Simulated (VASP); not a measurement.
# Al3Ag (Pmm2) in VASP: notebook, part 2 of 2

VASP 6.6.1. The steps go on from the part before.

**5. Relaxation of the atoms, LDA**

The input, INCAR:

```
PREC     = Accurate       # precision mode
ENCUT    = 450            # plane-wave cutoff, eV
EDIFF    = 1E-7           # SCF threshold, eV
ISMEAR   = 1              # smearing method
SIGMA    = 0.1            # smearing width, eV
LREAL    = False          # projectors in reciprocal space
LASPH    = True           # aspherical terms in the spheres
NELM     = 120            # most SCF steps
ALGO     = Normal         # electronic algorithm
ISIF     = 2              # what is computed and relaxed
LWAVE    = False          # write WAVECAR
LCHARG   = False          # write CHGCAR
IBRION   = 2              # ionic algorithm
NSW      = 50             # ionic steps
EDIFFG   = -0.01          # ionic threshold
GGA_COMPAT= False        
NELMIN   = 4
```

The input, KPOINTS:

```
regular mesh
0
Gamma
  5 5 5
```

The input, POSCAR:

```
Al3Ag
1.0
    4.0815130000      0.0000000000      0.0000000000
    0.0000000000      4.0815130000      0.0000000000
    0.0000000000      0.0000000000      4.0815130000
Al Ag
3 1
Selective dynamics
Direct
    0.0000000000      0.5000000000      0.5000000000  T T T
    0.5245010000      0.0000000000      0.5000000000  T T T
    0.5000000000      0.5000000000      0.0000000000  F F F
    0.0000000000      0.0000000000      0.0000000000  T T T
```

Potentials or basis: VASP PAW LDA potentials, release 64 (Al, Ag).

Launch:

```bash
cat potpaw_LDA.64/Al/POTCAR potpaw_LDA.64/Ag/POTCAR > POTCAR
mpirun -np 1 vasp_std > vasp.out
```

OUTCAR:

```text
PREC = Accurate
   ENCUT = 450
   EDIFF = 1E-7
   ISMEAR = 1
   LREAL = False
   LASPH = True
   NELM = 120
   ISIF = 2
   IBRION = 2
   NSW = 50
   EDIFFG = -0.01
   NELMIN = 4

 ion  position               nearest neighbor table
   1  0.000  0.500  0.500-   2 2.82   2 2.82   4 2.89   3 2.89   4 2.89   3 2.89   4 2.89   4 2.89
                             3 2.89   3 2.89   2 2.96   2 2.96
   2  0.525  0.000  0.500-   1 2.82   4 2.82   4 2.82   1 2.82   3 2.89   3 2.89   3 2.89   3 2.89
                             1 2.96   4 2.96   4 2.96   1 2.96
   3  0.500  0.500  0.000-   1 2.89   4 2.89   1 2.89   4 2.89   1 2.89   4 2.89   1 2.89   4 2.89
                             2 2.89   2 2.89   2 2.89   2 2.89
   4  0.000  0.000  0.000-   2 2.82   2 2.82   3 2.89   1 2.89   1 2.89   1 2.89   3 2.89   1 2.89
                             3 2.89   3 2.89   2 2.96   2 2.96

[... 530 lines left out ...]
      6       2.5318      2.00000
      7       5.7118      2.00000
      8       5.7118      2.00000
      9       5.7118      2.00000
     10       7.8148      2.04887
     11       8.2866     -0.00008
     12       8.2867     -0.00008
     13      13.2375      0.00000
     14      13.2376      0.00000
[... 377 lines left out ...]
      1       0.2702      2.00000
      2       1.4141      2.00000
      3       1.6102      2.00000
      4       2.0880      2.00000
      5       2.5189      2.00000
      6       2.5334      2.00000
      7       3.2864      2.00000
      8       3.8798      2.00000
      9       4.9649      2.00000
     10       6.6326      2.00000
     11       8.2252     -0.00199
     12       8.4504     -0.00000
     13      10.3490      0.00000
     14      12.9190      0.00000

 [... further k-points ...]

------------------------ aborting loop because EDIFF is reached ----------------------------------------

  FORCE on cell =-STRESS in cart. coord.  units (eV):
  Direction    XX          YY          ZZ          XY          YZ          ZX
  --------------------------------------------------------------------------------------
  -------------------------------------------------------------------------------------
  Total       -2.5309088     -2.5311003     -2.5314172      0.0000000      0.0000000      0.0000000
  in kB      -59.6380614    -59.6425750    -59.6500421      0.0000000      0.0000000      0.0000000
  external PRESSURE =     -59.6435595 kB  Pullay stress =       0.0000000 kB
[... 19 lines left out ...]
  FREE ENERGIE OF THE ION-ELECTRON SYSTEM (eV)
  ---------------------------------------------------
  free  energy   TOTEN  =       -16.1438497652 eV

  energy  without entropy=      -16.1444094989  energy(sigma->0) =      -16.14403634

 reached required accuracy - stopping structural energy minimisation
```

OSZICAR:

```text
N       E                     dE             d eps       ncg     rms          rms(c)
DAV:   1     0.553507752286E+02    0.55351E+02   -0.76877E+03   772   0.107E+03
DAV:   2    -0.153278422050E+02   -0.70679E+02   -0.67584E+02   852   0.191E+02
DAV:   3    -0.172220095535E+02   -0.18942E+01   -0.18433E+01   978   0.310E+01
[... 61 lines left out ...]
DAV:   2    -0.161438535685E+02   -0.26913E-04   -0.30004E-04   936   0.176E-01    0.985E-03
DAV:   3    -0.161438513050E+02    0.22635E-05   -0.28912E-06   888   0.132E-02    0.665E-03
DAV:   4    -0.161438502183E+02    0.10867E-05   -0.96885E-06   846   0.212E-02    0.314E-03
DAV:   5    -0.161438497982E+02    0.42000E-06   -0.86058E-07   786   0.648E-03    0.868E-04
DAV:   6    -0.161438497652E+02    0.33093E-07   -0.14900E-07   440   0.250E-03
   9 F= -.16143850E+02 E0= -.16144036E+02  d E =-.332472E-04
```

CONTCAR:

```text
Al3Ag
   1.00000000000000
     4.0815130000000002    0.0000000000000000    0.0000000000000000
     0.0000000000000000    4.0815130000000002    0.0000000000000000
     0.0000000000000000    0.0000000000000000    4.0815130000000002
  Al              Ag
     3     1
Selective dynamics
Direct
     0.9994268532122652    0.5000000000000000    0.5000000000000000   T   T   T
     0.5007046649548326    0.0000000000000000    0.5000000000000000   T   T   T
     0.5000000000000000    0.5000000000000000    0.0000000000000000   F   F   F
     0.0022361194853307    0.0000000000000000    0.0000000000000000   T   T   T

  0.00000000E+00  0.00000000E+00  0.00000000E+00
  0.00000000E+00  0.00000000E+00  0.00000000E+00
  0.00000000E+00  0.00000000E+00  0.00000000E+00
  0.00000000E+00  0.00000000E+00  0.00000000E+00
```

It took 1.7 min on 1 thread of Intel Xeon (Emerald Rapids), shared host; peak memory 0.15 GiB.

Results:

- Free energy: -16.1438 eV
- Energy gained by relaxing: 3.9 meV/atom
- Ionic steps: 9
- Pressure after relaxing: -6.0 GPa
- Band gap on the k mesh: zero (bands 10 and 11 overlap by 3.22 eV)

Step by step:
```csv
step,energy change (eV),largest force on free atoms (eV/Å),pressure (GPa)
1,0.0000,0.3161,-5.80
2,-0.0067,0.2374,-5.86
3,-0.0139,0.0437,-5.94
4,-0.0139,0.0488,-5.94
5,-0.0142,0.0448,-5.95
6,-0.0148,0.0332,-5.96
7,-0.0156,0.0131,-5.96
8,-0.0157,0.0127,-5.96
9,-0.0157,0.0076,-5.96
```

Final structure:
```xyz
4
Lattice="4.0815 0.0000 0.0000 0.0000 4.0815 0.0000 0.0000 0.0000 4.0815" Properties=species:S:1:pos:R:3 pbc="T T T"
Al    4.0792    2.0408    2.0408
Al    2.0436    0.0000    2.0408
Al    2.0408    2.0408    0.0000
Ag    0.0091    0.0000    0.0000
```
